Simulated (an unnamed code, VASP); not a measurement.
**Cu in VASP and in the unnamed code**

```
Cu
1.0
     2.42006    0.00000    0.00000
    -1.21003    2.19459    0.00000
     0.00000    0.00000    4.11257
Cu
2
Direct
  0.33333 0.66667 0.25000
  0.66667 0.33333 0.75000
```

Change from the starting cell: strain -0.0450 x Voigt [1, 0, 0, 0, 0, 0], atoms carried along.

Alike in both runs: task single point; functional PBEsol; k mesh 24 × 24 × 12; occupations gaussian, width 0.15 eV; no spin polarisation.

|  | VASP | unnamed code |
| --- | --- | --- |
| version | VASP 6.6.1 | unnamed code |
| potentials or method | VASP PAW PBE potentials, release 64 (Cu) | scalar-relativistic, plane waves, PAW |
| plane-wave cutoff (eV) | 520 | 420 |
| valence electrons in the cell | 22 | 38 |

The unnamed code gave:

* gap on the k mesh at the Fermi level (eV): none
* pressure (GPa): 6.9
* traceless stress, the component that is largest in VASP (GPa): 5.06
* rms of the force components (eV/Å): 0.054

Estimate VASP's values.

gap on the k mesh at the Fermi level (eV): none; pressure (GPa): 7.5; traceless stress, the component that is largest in VASP (GPa): 5.07; rms of the force components (eV/Å): 0.054.

VASP's potentials were made for PBE, not for PBEsol. Atom by atom the forces differ by 0.000 eV/Å (rms over components). A gap of «none» marks a metal or a gap that the smearing closes. The functional is the same, so the differences come from potentials, cutoffs and numerics. VASP's potentials hold 22 valence electrons a cell and the unnamed code's 38, so a difference there can come from the potentials and not from the codes.

Run times:

- unnamed code: 23 s of wall time on 1 thread of an Intel Xeon Platinum 8259CL (Skylake/Cascade Lake), started by `dft run input.yaml --threads 1 --pin off --max-ram 2560MiB --backend cpu --events-out ev --progress --plain --runs-dir out`.

Each run was timed once on a shared host, so it is rough. A run may also have computed things that aren't shown. The unnamed code was a development build. These times show the scale of the cost.
